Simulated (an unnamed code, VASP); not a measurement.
# TiAl3 in VASP and in the unnamed code

INCAR

```
PREC = Accurate
ENCUT = 500
EDIFF = 1E-6
ISMEAR = 0
SIGMA = 0.15
LREAL = F
LASPH = T
NELM = 120
ALGO = Normal
ISIF = 2
LWAVE = F
LCHARG = T
GGA = PS
LELF = T
LVHAR = T
NBANDS = 31
GGA_COMPAT = F
```

The input KPOINTS:

```
Automatic mesh
0
Gamma
  8 8 4
```

Contents of POSCAR:

```
TiAl3
1.0
    3.9483448101      0.0000000000      0.0000000000
    0.0000000000      3.9483448101      0.0000000000
    0.0000000000      0.0000000000      7.8966896202
Ti Al
2 6
Direct
   -0.0082405226      0.0250082182     -0.0259829545
    0.0082405226     -0.0250082182      0.5259829545
    0.5178057698      0.4933013559      0.5182262809
    0.4821942302      0.5066986441     -0.0182262809
    0.4448611023      0.0052445376      0.2440672982
    0.5551388977     -0.0052445376      0.7559327018
    0.0252645506      0.5092300343      0.2439426502
   -0.0252645506      0.4907699657      0.7560573498
```

Input for the unnamed code:

```yaml
crystal:
  lattice:
    - [3.9483448101, 0.0, 0.0]
    - [0.0, 3.9483448101, 0.0]
    - [0.0, 0.0, 7.8966896202]
  atoms:
    - { symbol: Ti, position: [-0.0082405226, 0.0250082182, -0.0259829545] }
    - { symbol: Ti, position: [0.0082405226, -0.0250082182, 0.5259829545] }
    - { symbol: Al, position: [0.5178057698, 0.4933013559, 0.5182262809] }
    - { symbol: Al, position: [0.4821942302, 0.5066986441, -0.0182262809] }
    - { symbol: Al, position: [0.4448611023, 0.0052445376, 0.2440672982] }
    - { symbol: Al, position: [0.5551388977, -0.0052445376, 0.7559327018] }
    - { symbol: Al, position: [0.0252645506, 0.5092300343, 0.2439426502] }
    - { symbol: Al, position: [-0.0252645506, 0.4907699657, 0.7560573498] }
basis:
  ecutwfc: 420
kpoints:
  mp_grid: { grid: [8, 8, 4] }
hamiltonian:
  xc: pbesol
scf:
  occupations: { method: gaussian, width: 0.15 }
output:
  forces: true
  stress: true
  eigenvalues: true
```

Alike in both runs: task single point; functional PBEsol; k mesh 8 × 8 × 4; occupations gaussian, width 0.15 eV; no spin polarisation.

```csv
,VASP,unnamed code
version,VASP 6.6.1,unnamed code
potentials or method,"VASP PAW PBE potentials, release 64 (Ti_sv, Al)","scalar-relativistic, plane waves, PAW"
plane-wave cutoff (eV),500,420
valence electrons in the cell,42,42
```

The unnamed code gave:

```
gap on the k mesh at the Fermi level (eV)                     : none
pressure (GPa)                                                : 4.4
traceless stress, the component that is largest in VASP (GPa) : -1.50
rms of the force components (eV/Å)                            : 1.053
```

Estimate VASP's values.

gap on the k mesh at the Fermi level (eV): none; pressure (GPa): 4.5; traceless stress, the component that is largest in VASP (GPa): -1.50; rms of the force components (eV/Å): 1.056.

VASP's potentials were made for PBE, not for PBEsol. Atom by atom the forces differ by 0.004 eV/Å (rms over components). A gap of «none» marks a metal or a gap that the smearing closes. With one functional, cell and mesh, what is left measures potentials, basis and numerics.

Time and hardware:

- unnamed code: 22 s of wall time on 2 threads of an Arm Neoverse V1, started by `dft run input.yaml --threads 2 --pin off --max-ram 5120MiB --backend cpu --events-out ev --progress --plain --runs-dir out`.

Each run was timed once on a host shared with other jobs, which can slow it. A time includes anything else that the run computed. The unnamed code was a development build. These times show the scale of the cost.
